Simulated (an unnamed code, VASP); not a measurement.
## MgSe in VASP and in the unnamed code

```
Mg Se
1.0
     0.00000    2.73628    2.73628
     2.86926    0.00000    2.73628
     2.86926    2.73628    0.00000
Mg Se
1 1
Direct
  0.00000 0.00000 0.00000
  0.50000 0.50000 0.50000
```

Change from the starting cell: uniaxial_x strain +4.9%.

Alike in both runs: task single point; functional PBE; k mesh 8 × 8 × 8; occupations fermi-dirac, width 0.02 eV; no spin polarisation.

|  | VASP | unnamed code |
| --- | --- | --- |
| version | VASP 6.6.1 | unnamed code |
| potentials or method | VASP PAW PBE potentials, release 64 (Mg, Se) | plane waves, PAW |
| plane-wave cutoff (eV) | 600 | 420 |
| valence electrons in the cell | 8 | 26 |

|  | VASP | unnamed code | unnamed code less VASP |
| --- | --- | --- | --- |
| gap on the k mesh at the Fermi level (eV) | 1.51 | 1.54 | +0.024 |
| pressure (GPa) | -1.5 | -1.3 | +0.12 |
| traceless stress, the component that is largest in VASP (GPa) | -2.01 | -2.02 | -0.007 |

VASP's potentials hold 8 valence electrons a cell and the unnamed code's 26, so a difference there can come from the potentials and not from the codes.

Run times:

|  | VASP | unnamed code |
| --- | --- | --- |
| wall time | not given | 0.81 s |
| run on | 1 core | 4 threads |
| processor | Intel Xeon 8259CL | Arm Neoverse V2 |
| launch command | `mpirun -np 1 vasp_std > vasp.out` | `dft run input.yaml --threads 4 --pin off --max-ram 4608MiB --backend cpu --events-out ev --progress --plain --runs-dir out` |

Each time is that of a single run on a host shared with other jobs, which can slow it. A time includes anything else that the run computed. The unnamed code was a development build. These times show the scale of the cost.
